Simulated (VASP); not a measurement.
Wanted: the native input for a VASP 6.6.1 run.

| Quantity | Value |
| --- | --- |
| Task | single point |
| Functional | LDA |
| Potentials or basis | VASP PAW LDA potentials, release 64 (Al, P) |
| Cutoff | 500 eV |
| k mesh | 8 × 8 × 8 |
| Occupations | gaussian, width 0.01 eV |
| Spin | no spin polarisation |
| Dipole correction | no |
| Further INCAR settings | ALGO = Normal; EDIFF = 1e-06; NBANDS = 11 |

The structure of AlP lies in POSCAR:

```
AlP
1.0
    0.0000000000      2.7169259382      2.7169259382
    2.7169259382      0.0000000000      2.7169259382
    2.7169259382      2.7169259382      0.0000000000
Al P
1 1
Direct
   -0.0018403152     -0.0018403152     -0.0018403152
    0.7500000000      0.7500000000      0.7500000000
```

This cell differs from its parent crystal: atom 1 moved by [-0.01, -0.01, -0.01] A.

One way to write it, as run:

INCAR

```
  ALGO = Normal
  EDIFF = 1E-6
  ENCUT = 500
  GGA = CA
  GGA_COMPAT = False
  ISIF = 2
  ISMEAR = 0
  LASPH = True
  LCHARG = True
  LELF = True
  LREAL = False
  LVHAR = True
  LWAVE = False
  NBANDS = 11
  NELM = 120
  PREC = Accurate
  SIGMA = 0.01
```

KPOINTS

```
k-points
0
Gamma
  8 8 8
```

Potentials or basis: VASP PAW LDA potentials, release 64 (Al, P).

The run is started by

```sh
$ cat potpaw_LDA.64/Al/POTCAR potpaw_LDA.64/P/POTCAR > POTCAR
$ mpirun -np 1 vasp_std > vasp.out
```

Results of the run:

| Quantity | Value |
| --- | --- |
| Pressure | 0.1 GPa |
| Largest force | 0.184 eV/Å |
| Band gap on the k mesh | 1.39 eV (least direct gap 3.21 eV) |

Caveat: the cell differs from its parent crystal (atom 1 moved by [-0.01, -0.01, -0.01] A).

It took 19 s on 1 thread of Intel Xeon 8259CL, on a shared host, peak memory 0.15 GiB.
